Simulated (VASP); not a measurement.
# MoSeS in VASP: single point with LDA

Aim: the single point of MoSeS with LDA.

All numbers are computed with VASP 6.6.1; they aren't measurements. Logs are shortened: lines on timing, memory, paths and dates and some standing lists are left out, and cuts for length are marked.

## Step 1: The cell of the first run

The cell holds a sheet with vacuum, 3 atoms: a = 3.181 Å, b = 3.181 Å, c = 30.200 Å, α = 90.00°, β = 90.00°, γ = 120.00°.

## Step 2: Single point, LDA

Contents of INCAR:

```
PREC = Accurate
ENCUT = 400
EDIFF = 1E-6
ISMEAR = 0
SIGMA = 0.03
LREAL = False
LASPH = True
NELM = 120
ALGO = Normal
ISIF = 2
LWAVE = False
LCHARG = False
LDIPOL = True
IDIPOL = 3
DIPOL = 0.5 0.5 0.284
GGA = CA
NBANDS = 20
GGA_COMPAT = False
NELMDL = -8
```

Contents of KPOINTS:

```
Automatic mesh
0
Gamma
  12 12 1
```

Contents of POSCAR:

```
MoSeS
1.0
    3.1813146279      0.0000000000      0.0000000000
   -1.5906573140      2.7550992852      0.0000000000
    0.0000000000      0.0000000000     30.1999999990
S Mo Se
1 1 1
Direct
    0.6666666667      0.3333333333      0.2318142464
    0.3333333333      0.6666666667      0.2821020096
    0.6666666667      0.3333333333      0.3380704991
```

Potentials or basis: VASP PAW LDA potentials, release 64 (S, Mo_sv, Se).

The run is started by

```
$ cat potpaw_LDA.64/S/POTCAR potpaw_LDA.64/Mo_sv/POTCAR potpaw_LDA.64/Se/POTCAR > POTCAR
$ mpirun -np 1 vasp_std > vasp.out
```

OUTCAR:

```text
PREC = Accurate
   ENCUT = 400
   EDIFF = 1E-6
   ISMEAR = 0
   LREAL = False
   LASPH = True
   NELM = 120
   ISIF = 2
   GGA = CA
   NELMDL = -8

 ion  position               nearest neighbor table
   1  0.667  0.333  0.232-   2 2.38   2 2.38   2 2.38
   2  0.333  0.667  0.282-   1 2.38   1 2.38   1 2.38   3 2.50   3 2.50   3 2.50
   3  0.667  0.333  0.338-   2 2.50   2 2.50   2 2.50

  LATTYP: Found a hexagonal cell.
 ALAT       =     3.1813146279
 C/A-ratio  =     9.4929309205

  Lattice vectors:

 A1 = (   3.1813146279,   0.0000000000,   0.0000000000)
 A2 = (  -1.5906573140,   2.7550992852,   0.0000000000)
 A3 = (   0.0000000000,   0.0000000000,  30.1999999990)

Analysis of symmetry for initial positions (statically):
=====================================================================
 Subroutine PRICEL returns:
 Original cell was already a primitive cell.

 Routine SETGRP: Setting up the symmetry group for a
 hexagonal supercell.

 Subroutine GETGRP returns: Found  6 space group operations
 (whereof  6 operations were pure point group operations)
 out of a pool of 24 trial point group operations.

The static configuration has the point symmetry C_3v.

Analysis of symmetry for dynamics (positions and initial velocities):
=====================================================================
 Subroutine PRICEL returns:
 Original cell was already a primitive cell.

 Routine SETGRP: Setting up the symmetry group for a
 hexagonal supercell.

 Subroutine GETGRP returns: Found  6 space group operations
 (whereof  6 operations were pure point group operations)
 out of a pool of 24 trial point group operations.

The dynamic configuration has the point symmetry C_3v.

 Subroutine INISYM returns: Found  6 space group operations
 (whereof  6 operations are pure point group operations),
 and found     1 'primitive' translations

----------------------------------------------------------------------------------------

                                     Primitive cell

  volume of cell :     264.6981

  direct lattice vectors                    reciprocal lattice vectors
     3.181314628  0.000000000  0.000000000     0.314335461  0.181481663  0.000000000
    -1.590657314  2.755099285  0.000000000     0.000000000  0.362963326  0.000000000
     0.000000000  0.000000000 30.199999999     0.000000000  0.000000000  0.033112583

  length of vectors
     3.181314628  3.181314628 30.199999999     0.362963326  0.362963326  0.033112583

  position of ions in fractional coordinates (direct lattice)
     0.666666667  0.333333333  0.231814246
     0.333333333  0.666666667  0.282102010
     0.666666667  0.333333333  0.338070499

  ion indices of the primitive-cell ions
   primitive index   ion index
                 1           1
                 2           2
                 3           3

----------------------------------------------------------------------------------------

 KPOINTS: Automatic mesh

Automatic generation of k-mesh.
 Grid dimensions read from file:
 generate k-points for:   12   12    1

 Generating k-lattice:

  Cartesian coordinates                     Fractional coordinates (reciprocal lattice)
     0.026194622  0.015123472  0.000000000     0.083333333  0.000000000  0.000000000
     0.000000000  0.030246944  0.000000000     0.000000000  0.083333333  0.000000000
     0.000000000  0.000000000  0.033112583     0.000000000  0.000000000  1.000000000

  Length of vectors
     0.030246944  0.030246944  0.033112583

  Shift w.r.t. Gamma in fractional coordinates (k-lattice)
     0.000000000  0.000000000  0.000000000

 Subroutine IBZKPT returns following result:
 ===========================================

 Found     19 irreducible k-points:

 Following reciprocal coordinates:
            Coordinates               Weight
  0.000000  0.000000  0.000000      1.000000
  0.083333 -0.000000  0.000000      6.000000
  0.166667 -0.000000  0.000000      6.000000
  0.250000 -0.000000  0.000000      6.000000
  0.333333  0.000000  0.000000      6.000000
  0.416667 -0.000000  0.000000      6.000000
[... 11 lines left out ...]
  0.333333  0.250000  0.000000     12.000000
  0.333333  0.333333  0.000000      2.000000
   k-points           NKPTS =     19   k-points in BZ     NKDIM =     19   number of bands    NBANDS=     20
   number of dos      NEDOS =    301   number of ions     NIONS =      3
   total plane-waves  NPLWV = 115200
   dimension x,y,z NGX =    24 NGY =   24 NGZ =  200
   dimension x,y,z NGXF=    48 NGYF=   48 NGZF=  400
   ions per type =               1   1   1
   NGX,Y,Z   is equivalent  to a cutoff of  12.54, 12.54, 11.01 a.u.
   NGXF,Y,Z  is equivalent  to a cutoff of  25.08, 25.08, 22.02 a.u.
 SYSTEM =  unknown system
   PREC   = accura    normal or accurate (medium, high low for compatibility)
   ISTART =      0    job   : 0-new  1-cont  2-samecut
   ICHARG =      2    charge: 1-file 2-atom 10-const
   ISPIN  =      1    spin polarized calculation?
   LNONCOLLINEAR =      F non collinear calculations
   LSORBIT =      F    spin-orbit coupling
   LASPH  =      T    aspherical Exc in radial PAW
   ENCUT  =  400.0 eV  29.40 Ry    5.42 a.u.   5.19  5.19 49.25*2*pi/ulx,y,z
   NELM   =    120;   NELMIN=  2; NELMDL= -8     # of ELM steps
   EDIFF  = 0.1E-05   stopping-criterion for ELM
   LREAL  =      F    real-space projection
   EDIFFG = 0.1E-04   stopping-criterion for IOM
   NSW    =      0    number of steps for IOM
   IBRION =     -1    ionic relax: 0-MD 1-quasi-New 2-CG
   NFREE  =      0    steps in history (QN), initial steepest desc. (CG)
   ISIF   =      2    stress and relaxation
   ISYM   =      2    0-nonsym 1-usesym 2-fastsym
   POTIM  = 0.5000    time-step for ionic-motion
   TEBEG  =    0.0;   TEEND  =   0.0 temperature during run
   PSTRESS=    0.0 pullay stress
   NELECT =      26.0000    total number of electrons
   NUPDOWN=      -1.0000    fix difference up-down
   EMIN   =  10.00;   EMAX   =-10.00  energy-range for DOS
   EFERMI =   0.00;   METHOD = LEGACY
   ISMEAR =     0;   SIGMA  =   0.03  broadening in eV -4-tet -1-fermi 0-gaus
   EFERMI_NEDOS =   21; number of points for ismear=-14 and -15
   IALGO  =     38    algorithm
   IMIX   =      4    mixing-type and parameters
     AMIX     =   0.40;   BMIX     =  1.00
     AMIX_MAG =   1.60;   BMIX_MAG =  1.00
  volume/ion in A,a.u.               =      88.23       595.42
  Fermi-wavevector in a.u.,A,eV,Ry     =   0.755351  1.427407  7.762881  0.570556
  Thomas-Fermi vector in A             =   1.853226
   LORBIT       =      0    0 simple, 1 ext, 2 COOP (PROOUT), +10 PAW based schemes
   GGA     = CA    functional components
   LHFCALC =     F    Hartree Fock is set to
   AEXX    =    0.0000 exact exchange contribution
   IVDW    =     0    specifies the selected vdW correction
   LEPSILON=     F    determine dielectric tensor
   LRPA    =     F    only Hartree local field effects (RPA)
 non-spin polarized calculation
 Gauss-broadening in eV      SIGMA  =   0.03
  energy-cutoff  :      400.00
  volume of cell :      264.70
 maximum number of plane-waves:      4846
 NGX is ok and might be reduce to    24

 number of electron      26.0000000 magnetization

 dipolmoment           0.000000      0.000000     -0.033817 electrons x Angstroem

 Free energy of the ion-electron system (eV)
  ---------------------------------------------------
  ext. energy  EPLUGINS =         0.00000000
  ---------------------------------------------------
  free energy    TOTEN  =       -23.41222195 eV

  energy without entropy =      -23.41222195  energy(sigma->0) =      -23.41222195

 E-fermi :  -3.1104     XC(G=0):  -2.6928

 val. band max:       -3.2665742617   @ k =   0.3333   0.3333   0.0000
 cond. band min:      -1.5070865748   @ k =   0.3333   0.3333   0.0000
 fundamental gap:      1.7594876869
 Fermi energy:        -3.1103796218

 k-point     1 :       0.0000    0.0000    0.0000
  band No.  band energies     occupation
      1     -63.6280      2.00000
      2     -38.0304      2.00000
      3     -37.7572      2.00000
      4     -37.7572      2.00000
      5     -17.6990      2.00000
      6     -16.2652      2.00000
[... 12 lines left out ...]
     19       2.4554      0.00000
     20       2.5379      0.00000

 k-point     2 :       0.0833   -0.0000    0.0000
  band No.  band energies     occupation
      1     -63.6254      2.00000
      2     -38.0250      2.00000
      3     -37.7838      2.00000
      4     -37.7632      2.00000
      5     -17.5920      2.00000
      6     -16.2127      2.00000
[... 12 lines left out ...]
     19       2.6169      0.00000
     20       2.6884      0.00000

 k-point     3 :       0.1667   -0.0000    0.0000
  band No.  band energies     occupation
      1     -63.6181      2.00000
      2     -38.0102      2.00000
      3     -37.8560      2.00000
      4     -37.7796      2.00000
      5     -17.2860      2.00000
      6     -16.0634      2.00000
[... 12 lines left out ...]
     19       3.0333      0.00000
     20       3.0883      0.00000

 k-point     4 :       0.2500   -0.0000    0.0000
  band No.  band energies     occupation
      1     -63.6082      2.00000
      2     -37.9899      2.00000
      3     -37.9534      2.00000
      4     -37.8020      2.00000
      5     -16.8274      2.00000
      6     -15.8423      2.00000
[... 314 lines left out ...]
 k-point    18 :       0.3333    0.2500    0.0000
  band No.  band energies     occupation
      1     -63.5847      2.00000
      2     -38.0776      2.00000
      3     -37.9585      2.00000
      4     -37.9416      2.00000
      5     -15.4871      2.00000
      6     -15.1489      2.00000
[... 12 lines left out ...]
     19       4.7389      0.00000
     20       5.7812      0.00000

 k-point    19 :       0.3333    0.3333    0.0000
  band No.  band energies     occupation
      1     -63.5834      2.00000
      2     -38.0488      2.00000
      3     -38.0032      2.00000
      4     -37.9388      2.00000
      5     -15.4043      2.00000
      6     -15.0924      2.00000
[... 12 lines left out ...]
     19       3.9295      0.00000
     20       6.1262      0.00000

------------------------ aborting loop because EDIFF is reached ----------------------------------------

 vacuum level on the upper side and lower side of the slab       (xc-potential included)        -0.350         0.335

  FORCE on cell =-STRESS in cart. coord.  units (eV):
  Direction    XX          YY          ZZ          XY          YZ          ZX
  --------------------------------------------------------------------------------------
  -------------------------------------------------------------------------------------
  Total        0.0434016      0.0434016      0.0686667     -0.0000000     -0.0000000      0.0000000
  in kB        0.2627031      0.2627031      0.4156290     -0.0000000     -0.0000000      0.0000000
  external PRESSURE =       0.3136784 kB  Pullay stress =       0.0000000 kB

 VOLUME and BASIS-vectors are now :
 -----------------------------------------------------------------------------
  energy-cutoff  :      400.00
  volume of cell :      264.70
      direct lattice vectors                 reciprocal lattice vectors
     3.181314628  0.000000000  0.000000000     0.314335461  0.181481663  0.000000000
    -1.590657314  2.755099285  0.000000000     0.000000000  0.362963326  0.000000000
     0.000000000  0.000000000 30.199999999     0.000000000  0.000000000  0.033112583

 POSITION                                       TOTAL-FORCE (eV/Angst)
 -----------------------------------------------------------------------------------
      1.59066      0.91837      7.00079        -0.000000      0.000000     -0.021205
     -0.00000      1.83673      8.51948         0.000000      0.000000     -0.056961
      1.59066      0.91837     10.20973         0.000000     -0.000000      0.078166
 -----------------------------------------------------------------------------------
    total drift:                               -0.000000     -0.000000      0.000830

  FREE ENERGIE OF THE ION-ELECTRON SYSTEM (eV)
  ---------------------------------------------------
  free  energy   TOTEN  =       -23.4122219489 eV

  energy  without entropy=      -23.4122219489  energy(sigma->0) =      -23.41222195

 vacuum level on the upper side and lower side of the slab         2.267         2.965
```

Wall time 2 min (1 thread of Intel Xeon 8481C, shared host); peak memory 0.3 GiB.

Results:

* Free energy: -23.4122 eV
* Largest force: 0.078 eV/Å
* Band gap on the k mesh: 1.76 eV

Forces in eV/Å, atoms in the order of the input:
```
S    0.000  0.000 -0.021
Mo   0.000  0.000 -0.057
Se   0.000  0.000  0.078
```

Levels at points of the mesh, in eV from the valence-band top:
| k point | band 10 | band 11 | band 12 | band 13 | band 14 | band 15 | band 16 | band 17 |
| --- | --- | --- | --- | --- | --- | --- | --- | --- |
| (0.00, 0.00, 0.00) | -2.02 | -1.15 | -1.15 | -0.10 | 3.03 | 3.03 | 3.41 | 3.41 |
| (0.50, 0.00, 0.00) | -3.03 | -1.92 | -0.62 | -0.61 | 2.31 | 2.71 | 3.84 | 4.46 |
